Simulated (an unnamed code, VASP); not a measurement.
# RbTl17S9: VASP beside the unnamed code

```xyz
27
Lattice="6.0750 3.5074 6.0633 -6.0750 3.5074 6.0633 0.0000 -7.0148 6.0633" Properties=species:S:1:pos:R:3 pbc="T T T"
Tl   -5.7059   -1.4886   10.8550
Tl    4.0563   -4.1804   10.9787
Tl    1.5687    5.8147   10.8147
Tl    0.1827   -4.3777   10.3923
Tl    3.8785    2.2571   10.2294
Tl   -3.7687    2.0837   10.3509
Tl   -2.3865   -1.0128   10.2087
Tl    2.0390   -1.5493   10.2691
Tl   -3.7455   -2.2969   14.1643
Tl    3.8724   -2.0398   14.1565
Tl    0.0133    4.3317   14.0949
Tl    1.9349    0.6514    7.5594
Tl   -1.6815    1.3020    7.4142
Tl   -0.3531   -2.1082    7.5235
Tl    1.9504    0.7968   13.5509
Tl   -1.6361    1.3037   13.6555
Tl   -0.4279   -1.9795   13.6014
Rb    0.3026    2.6241   10.0518
S     0.0005   -0.0135    0.9573
S     0.0601   -0.0432    5.3472
S    -0.0439   -0.1027   11.5373
S    -3.8458   -0.0956    6.4227
S     2.0241   -3.3417    6.6207
S     1.7857    3.4170    6.7942
S     4.1179   -0.2030   11.7445
S    -1.9808    3.6997   11.9398
S    -2.2114   -3.4492   11.7166
```

Alike in both runs: functional PBE; k mesh 2 × 2 × 2; occupations fermi-dirac, width 0.01 eV; no spin polarisation.

The unnamed code relaxed the structure, and its values are those at the end. VASP's run is a single point on that final structure, the one shown.

```csv
,VASP,unnamed code
version,VASP 6.6.1,unnamed code
potentials or method,"VASP PAW PBE potentials, release 64 (Tl_d, Rb_sv, S)","plane-wave PAW, scalar-relativistic"
plane-wave cutoff (eV),400,420
valence electrons in the cell,284,284
```

VASP gave:

| Property | Result |
| --- | --- |
| gap on the k mesh at the Fermi level (eV) | 0.95 |
| pressure (GPa) | 2.5 |
| rms of the force components (eV/Å) | 0.011 |

**Question.** Estimate the unnamed code's values.

**Answer.** gap on the k mesh at the Fermi level (eV): 0.95; pressure (GPa): 2.5; rms of the force components (eV/Å): 0.010.

The unnamed code's warnings: stress scf threshold loose.

Spin-orbit coupling is off throughout.

Time and hardware:

- unnamed code: 7.0 min of wall time on 1 thread of an Arm Neoverse V2, started by `dft run input.yaml --threads 1 --pin off --max-ram 3072MiB --backend cpu --events-out ev --progress --plain --runs-dir out`.

Each time is that of a single run on a shared host, so it is rough. The unnamed code's time covers its whole relaxation, of 6 steps. The unnamed code was a development build. These times show the scale of the cost.
